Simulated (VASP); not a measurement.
Input of a VASP 6.6.1 run:

The input POSCAR:

```
Ti3C2
1.0
    1.5692828746      0.9060258901      7.2744221514
   -1.5692828746      0.9060258901      7.2744221514
    0.0000000000     -1.8120517802      7.2744221514
Ti C
3 2
Direct
    0.0000000000      0.0000000000      0.0000000000
    0.2095000000      0.2095000000      0.2095000000
    0.7905000000      0.7905000000      0.7905000000
    0.4000000000      0.4000000000      0.4000000000
    0.6000000000      0.6000000000      0.6000000000
```

File INCAR.step1:

```
SYSTEM = Ti3C2
  PREC = Accurate
  ENCUT = 660
  ISMEAR = 0
  SIGMA = 0.1
  LREAL = .FALSE.
  LASPH = .TRUE.
  NELM = 120
  NBANDS = 30
  GGA = PE
  ALGO = Normal
  EDIFF = 1E-5
  LWAVE = .TRUE.
  LCHARG = .FALSE.
  GGA_COMPAT = .FALSE.
```

INCAR.step2

```
SYSTEM = Ti3C2
  PREC = Accurate
  ENCUT = 660
  EDIFF = 1E-6
  ISMEAR = 0
  SIGMA = 0.1
  LREAL = .FALSE.
  LASPH = .TRUE.
  NELM = 120
  ALGO = Normal
  ISIF = 2
  LWAVE = .FALSE.
  LCHARG = .FALSE.
  METAGGA = R2SCAN
  LMIXTAU = .TRUE.
  NBANDS = 30
  ISTART = 1
  GGA_COMPAT = .FALSE.
```

The input KPOINTS:

```
regular mesh
0
G
  6 6 6
  0 0 0
```

Potentials or basis: VASP PAW PBE potentials, release 64 (Ti_sv, C).

Command:

```sh
$ cat potpaw_PBE.64/Ti_sv/POTCAR potpaw_PBE.64/C/POTCAR > POTCAR
$ cp INCAR.step1 INCAR
$ mpirun -np 1 vasp_std > vasp.out
$ cp INCAR.step2 INCAR
$ mpirun -np 1 vasp_std > vasp.out
```

Estimate the pressure.

-15.3 GPa.

Estimate the band gap on the k mesh.

zero (bands 22 and 23 overlap by 1.29 eV).

Stress tensor (GPa, compression positive):
```
-13.53   0.00   0.00
  0.00 -13.53   0.00
  0.00   0.00 -18.77
```

Caveat: the k points lie up to 0.39 Å⁻¹ apart, too coarse for converged energies and pressures of a metal; the PAW data sets were made with another functional, which shifts forces and pressure a little.
